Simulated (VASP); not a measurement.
# Al (Fm-3m) in VASP: single point with LDA

Aim: the single point of Al with LDA.

All numbers are computed with VASP 6.6.1; they aren't measurements. Logs are shortened: lines on timing, memory, paths and dates and some standing lists are left out, and cuts for length are marked.

### 1 The cell of the first run

It takes space group Fm-3m (No. 225, cubic). Conventional cell: a = 3.984 Å, b = 3.984 Å, c = 3.984 Å, α = 90.00°, β = 90.00°, γ = 90.00°. Within 3.7 Å of Al (site symmetry m-3m) lie 12 Al at 2.82 Å.

### 2 Single point, LDA

INCAR

```
PREC = Accurate ; ENCUT = 500
EDIFF = 1E-6 ; ISMEAR = 0
SIGMA = 0.1 ; LREAL = False
LASPH = True ; NELM = 120
ALGO = Normal ; ISIF = 2
LWAVE = False ; LCHARG = False
GGA = CA ; NBANDS = 8
GGA_COMPAT = False
```

KPOINTS

```
regular mesh
0
Gamma
  18 18 18
```

POSCAR

```
Al
1.0
    0.0000000000      1.9917993763      1.9917993763
    1.9917993763      0.0000000000      1.9917993763
    1.9917993763      1.9917993763      0.0000000000
Al
1
Direct
    0.0000000000      0.0000000000      0.0000000000
```

Potentials or basis: VASP PAW LDA potentials, release 64 (Al).

On the command line:

```sh
$ cat potpaw_LDA.64/Al/POTCAR > POTCAR
$ mpirun -np 1 vasp_std > vasp.out
```

OUTCAR:

```text
PREC = Accurate
   ENCUT = 500
   EDIFF = 1E-6
   ISMEAR = 0
   LREAL = False
   LASPH = True
   NELM = 120
   ISIF = 2
   GGA = CA

 ion  position               nearest neighbor table
   1  0.000  0.000  0.000-

  LATTYP: Found a face centered cubic cell.
 ALAT       =     3.9835987526

  Lattice vectors:

 A1 = (   0.0000000000,   1.9917993763,   1.9917993763)
 A2 = (   1.9917993763,   0.0000000000,   1.9917993763)
 A3 = (   1.9917993763,   1.9917993763,   0.0000000000)

Analysis of symmetry for initial positions (statically):
=====================================================================
 Subroutine PRICEL returns:
 Original cell was already a primitive cell.

 Routine SETGRP: Setting up the symmetry group for a
 face centered cubic supercell.

 Subroutine GETGRP returns: Found 48 space group operations
 (whereof 48 operations were pure point group operations)
 out of a pool of 48 trial point group operations.

The static configuration has the point symmetry O_h .

Analysis of symmetry for dynamics (positions and initial velocities):
=====================================================================
 Subroutine PRICEL returns:
 Original cell was already a primitive cell.

 Routine SETGRP: Setting up the symmetry group for a
 face centered cubic supercell.

 Subroutine GETGRP returns: Found 48 space group operations
 (whereof 48 operations were pure point group operations)
 out of a pool of 48 trial point group operations.

The dynamic configuration has the point symmetry O_h .

 Subroutine INISYM returns: Found 48 space group operations
 (whereof 48 operations are pure point group operations),
 and found     1 'primitive' translations

----------------------------------------------------------------------------------------

                                     Primitive cell

  volume of cell :      15.8040

  direct lattice vectors                    reciprocal lattice vectors
     0.000000000  1.991799376  1.991799376    -0.251029298  0.251029298  0.251029298
     1.991799376  0.000000000  1.991799376     0.251029298 -0.251029298  0.251029298
     1.991799376  1.991799376  0.000000000     0.251029298  0.251029298 -0.251029298

  length of vectors
     2.816829691  2.816829691  2.816829691     0.434795499  0.434795499  0.434795499

  position of ions in fractional coordinates (direct lattice)
     0.000000000  0.000000000  0.000000000

  ion indices of the primitive-cell ions
   primitive index   ion index
                 1           1

----------------------------------------------------------------------------------------

 KPOINTS: regular mesh

Automatic generation of k-mesh.
 Grid dimensions read from file:
 generate k-points for:   18   18   18

 Generating k-lattice:

  Cartesian coordinates                     Fractional coordinates (reciprocal lattice)
    -0.013946072  0.013946072  0.013946072     0.055555556  0.000000000  0.000000000
     0.013946072 -0.013946072  0.013946072     0.000000000  0.055555556  0.000000000
     0.013946072  0.013946072 -0.013946072     0.000000000  0.000000000  0.055555556

  Length of vectors
     0.024155306  0.024155306  0.024155306

  Shift w.r.t. Gamma in fractional coordinates (k-lattice)
     0.000000000  0.000000000  0.000000000

 Subroutine IBZKPT returns following result:
 ===========================================

 Found    195 irreducible k-points:

 Following reciprocal coordinates:
            Coordinates               Weight
  0.000000  0.000000  0.000000      1.000000
  0.055556  0.000000  0.000000      8.000000
  0.111111  0.000000  0.000000      8.000000
  0.166667  0.000000  0.000000      8.000000
  0.222222  0.000000  0.000000      8.000000
  0.277778  0.000000  0.000000      8.000000
[... 16 lines left out ...]
 -0.277778  0.055556  0.000000     24.000000
 -0.222222  0.055556  0.000000     24.000000
 [... further k-points ...]
   k-points           NKPTS =    195   k-points in BZ     NKDIM =    195   number of bands    NBANDS=      8
   number of dos      NEDOS =    301   number of ions     NIONS =      1
   total plane-waves  NPLWV =  13824
   dimension x,y,z NGX =    24 NGY =   24 NGZ =   24
   dimension x,y,z NGXF=    48 NGYF=   48 NGZF=   48
   ions per type =               1
   NGX,Y,Z   is equivalent  to a cutoff of  14.16, 14.16, 14.16 a.u.
   NGXF,Y,Z  is equivalent  to a cutoff of  28.33, 28.33, 28.33 a.u.
 SYSTEM =  unknown system
   PREC   = accura    normal or accurate (medium, high low for compatibility)
   ISTART =      0    job   : 0-new  1-cont  2-samecut
   ICHARG =      2    charge: 1-file 2-atom 10-const
   ISPIN  =      1    spin polarized calculation?
   LNONCOLLINEAR =      F non collinear calculations
   LSORBIT =      F    spin-orbit coupling
   LASPH  =      T    aspherical Exc in radial PAW
   ENCUT  =  500.0 eV  36.75 Ry    6.06 a.u.   5.14  5.14  5.14*2*pi/ulx,y,z
   NELM   =    120;   NELMIN=  2; NELMDL= -5     # of ELM steps
   EDIFF  = 0.1E-05   stopping-criterion for ELM
   LREAL  =      F    real-space projection
   EDIFFG = 0.1E-04   stopping-criterion for IOM
   NSW    =      0    number of steps for IOM
   IBRION =     -1    ionic relax: 0-MD 1-quasi-New 2-CG
   NFREE  =      0    steps in history (QN), initial steepest desc. (CG)
   ISIF   =      2    stress and relaxation
   ISYM   =      2    0-nonsym 1-usesym 2-fastsym
   POTIM  = 0.5000    time-step for ionic-motion
   TEBEG  =    0.0;   TEEND  =   0.0 temperature during run
   PSTRESS=    0.0 pullay stress
   NELECT =       3.0000    total number of electrons
   NUPDOWN=      -1.0000    fix difference up-down
   EMIN   =  10.00;   EMAX   =-10.00  energy-range for DOS
   EFERMI =   0.00;   METHOD = LEGACY
   ISMEAR =     0;   SIGMA  =   0.10  broadening in eV -4-tet -1-fermi 0-gaus
   EFERMI_NEDOS =   21; number of points for ismear=-14 and -15
   IALGO  =     38    algorithm
   IMIX   =      4    mixing-type and parameters
     AMIX     =   0.40;   BMIX     =  1.00
     AMIX_MAG =   1.60;   BMIX_MAG =  1.00
  volume/ion in A,a.u.               =      15.80       106.65
  Fermi-wavevector in a.u.,A,eV,Ry     =   0.940863  1.777973 12.044189  0.885223
  Thomas-Fermi vector in A             =   2.068317
   LORBIT       =      0    0 simple, 1 ext, 2 COOP (PROOUT), +10 PAW based schemes
   GGA     = CA    functional components
   LHFCALC =     F    Hartree Fock is set to
   AEXX    =    0.0000 exact exchange contribution
   IVDW    =     0    specifies the selected vdW correction
   LEPSILON=     F    determine dielectric tensor
   LRPA    =     F    only Hartree local field effects (RPA)
 non-spin polarized calculation
 Gauss-broadening in eV      SIGMA  =   0.10
  energy-cutoff  :      500.00
  volume of cell :       15.80
 maximum number of plane-waves:       412
 NGX is ok and might be reduce to    24

 number of electron       3.0000000 magnetization

 Free energy of the ion-electron system (eV)
  ---------------------------------------------------
  ext. energy  EPLUGINS =         0.00000000
  ---------------------------------------------------
  free energy    TOTEN  =        -4.19015848 eV

  energy without entropy =       -4.18717049  energy(sigma->0) =       -4.18866449

 E-fermi :   8.2373     XC(G=0): -10.5040

 val. band max:        8.2191525541   @ k =  -0.2778   0.2778   0.0556
 cond. band min:       8.2442364688   @ k =  -0.4444   0.3333   0.1111
 fundamental gap:      0.0250839146
 Fermi energy:         8.2372802188

 k-point     1 :       0.0000    0.0000    0.0000
  band No.  band energies     occupation
      1      -3.1543      2.00000
      2      21.0522      0.00000
      3      21.0522      0.00000
      4      21.0522      0.00000
      5      22.7076      0.00000
      6      22.7076      0.00000
      7      22.7076      0.00000
      8      25.1746      0.00000

 k-point     2 :       0.0556    0.0000    0.0000
  band No.  band energies     occupation
      1      -3.0682      2.00000
      2      19.5493      0.00000
      3      20.7583      0.00000
      4      20.7583      0.00000
      5      23.1346      0.00000
      6      23.1346      0.00000
      7      23.2793      0.00000
      8      26.0516      0.00000

 k-point     3 :       0.1111    0.0000    0.0000
  band No.  band energies     occupation
      1      -2.8101      2.00000
      2      17.2974      0.00000
      3      20.2575      0.00000
      4      20.2575      0.00000
      5      23.3632      0.00000
      6      24.0036      0.00000
      7      24.0036      0.00000
      8      26.4599      0.00000

 k-point     4 :       0.1667    0.0000    0.0000
  band No.  band energies     occupation
      1      -2.3812      2.00000
      2      15.0208      0.00000
      3      19.8143      0.00000
      4      19.8143      0.00000
      5      23.2082      0.00000
      6      24.5949      0.00000
      7      24.5949      0.00000
      8      25.8301      0.00000

 k-point     5 :       0.2222    0.0000    0.0000
  band No.  band energies     occupation
      1      -1.7829      2.00000
      2      12.8181      0.00000
      3      19.4870      0.00000
      4      19.4870      0.00000
      5      23.0403      0.00000
      6      23.7924      0.00000
      7      23.7924      0.00000
      8      26.8003      0.00000

 k-point     6 :       0.2778    0.0000    0.0000
  band No.  band energies     occupation
      1      -1.0175      2.00000
      2      10.7227      0.00000
      3      19.2917      0.00000
      4      19.2917      0.00000
      5      22.7842      0.00000
      6      22.7842      0.00000
      7      22.9433      0.00000
      8      26.9993      0.00000

 k-point     7 :       0.3333    0.0000    0.0000
  band No.  band energies     occupation
      1      -0.0880      2.00000
      2       8.7511      0.00000
      3      19.2342      0.00000
      4      19.2342      0.00000
      5      21.8663      0.00000
      6      21.8663      0.00000
      7      22.9594      0.00000
      8      26.0440      0.00000

 k-point     8 :       0.3889    0.0000    0.0000
  band No.  band energies     occupation
      1       1.0025      2.00000
      2       6.9133      2.00000
      3      19.3171      0.00000
      4      19.3171      0.00000
      5      21.0757      0.00000
      6      21.0757      0.00000
      7      23.1107      0.00000
      8      25.1895      0.00000

 k-point     9 :       0.4444    0.0000    0.0000
  band No.  band energies     occupation
      1       2.2487      2.00000
      2       5.2176      2.00000
      3      19.5418      0.00000
      4      19.5418      0.00000
      5      20.4234      0.00000
      6      20.4234      0.00000
      7      23.4066      0.00000
      8      24.4600      0.00000

 k-point    10 :       0.5000    0.0000    0.0000
  band No.  band energies     occupation
      1       3.5238      2.00000
      2       3.7926      2.00000
      3      19.8787      0.00000
      4      19.8787      0.00000
      5      19.9436      0.00000
      6      19.9436      0.00000
      7      23.7847      0.00000
      8      23.9354      0.00000
[... 78 lines left out ...]
 k-point    18 :       0.4444    0.0556    0.0000
  band No.  band energies     occupation
      1       1.8901      2.00000
      2       5.8376      2.00000
      3      18.3406      0.00000
      4      18.9391      0.00000
      5      19.7999      0.00000
      6      21.8636      0.00000
      7      24.2367      0.00000
      8      25.2876      0.00000

 k-point    19 :       0.5000    0.0556    0.0000
  band No.  band energies     occupation
      1       3.2278      2.00000
      2       4.2503      2.00000
      3      18.3734      0.00000
      4      18.6611      0.00000
      5      20.1313      0.00000
      6      21.3082      0.00000
      7      24.5659      0.00000
      8      24.7160      0.00000

 k-point    20 :      -0.4444    0.0556    0.0000
  band No.  band energies     occupation
      1       2.7695      2.00000
      2       4.7585      2.00000
      3      17.9508      0.00000
      4      19.1262      0.00000
      5      20.6107      0.00000
      6      20.8930      0.00000
      7      24.1651      0.00000
      8      25.1534      0.00000

 k-point    21 :      -0.3889    0.0556    0.0000
  band No.  band energies     occupation
      1       1.4748      2.00000
      2       6.4022      2.00000
      3      17.6747      0.00000
      4      19.7352      0.00000
      5      20.6193      0.00000
      6      21.2332      0.00000
      7      23.8250      0.00000
      8      25.8072      0.00000

 k-point    22 :      -0.3333    0.0556    0.0000
  band No.  band energies     occupation
      1       0.3325      2.00000
      2       8.1913      1.48434
      3      17.5456      0.00000
      4      20.4479      0.00000
      5      20.5248      0.00000
      6      21.9926      0.00000
      7      23.6275      0.00000
      8      26.5743      0.00000

 k-point    23 :      -0.2778    0.0556    0.0000
  band No.  band energies     occupation
      1      -0.6506      2.00000
      2      10.1157      0.00000
      3      17.5633      0.00000
      4      20.4848      0.00000
      5      21.3814      0.00000
      6      22.8729      0.00000
      7      23.5718      0.00000
      8      27.3791      0.00000

 k-point    24 :      -0.2222    0.0556    0.0000
  band No.  band energies     occupation
      1      -1.4705      2.00000
      2      12.1647      0.00000
      3      17.7273      0.00000
      4      20.6211      0.00000
      5      22.3905      0.00000
      6      23.5552      0.00000
      7      23.9365      0.00000
      8      26.1651      0.00000

 [... further k-points ...]

------------------------ aborting loop because EDIFF is reached ----------------------------------------

  FORCE on cell =-STRESS in cart. coord.  units (eV):
  Direction    XX          YY          ZZ          XY          YZ          ZX
  --------------------------------------------------------------------------------------
  -------------------------------------------------------------------------------------
  Total        0.0070009      0.0070009      0.0070009     -0.0000000      0.0000000     -0.0000000
  in kB        0.7097397      0.7097397      0.7097397     -0.0000000      0.0000000     -0.0000000
  external PRESSURE =       0.7097397 kB  Pullay stress =       0.0000000 kB

 VOLUME and BASIS-vectors are now :
 -----------------------------------------------------------------------------
  energy-cutoff  :      500.00
  volume of cell :       15.80
      direct lattice vectors                 reciprocal lattice vectors
     0.000000000  1.991799376  1.991799376    -0.251029298  0.251029298  0.251029298
     1.991799376  0.000000000  1.991799376     0.251029298 -0.251029298  0.251029298
     1.991799376  1.991799376  0.000000000     0.251029298  0.251029298 -0.251029298

 POSITION                                       TOTAL-FORCE (eV/Angst)
 -----------------------------------------------------------------------------------
      0.00000      0.00000      0.00000        -0.000000      0.000000      0.000000
 -----------------------------------------------------------------------------------
    total drift:                                0.000000     -0.000000     -0.000000

  FREE ENERGIE OF THE ION-ELECTRON SYSTEM (eV)
  ---------------------------------------------------
  free  energy   TOTEN  =        -4.1901584841 eV

  energy  without entropy=       -4.1871704862  energy(sigma->0) =       -4.18866449
```

It took 12 s on 1 thread of AMD EPYC 7R13, shared host; peak memory 0.13 GiB.

Results:

```
Free energy            : -4.1902 eV
Pressure               : 0.1 GPa
Band gap on the k mesh : zero (an odd number of electrons rules out a gap without spin polarisation)
```

The gap in the log of VASP goes by the Fermi energy; the results here count the filled bands.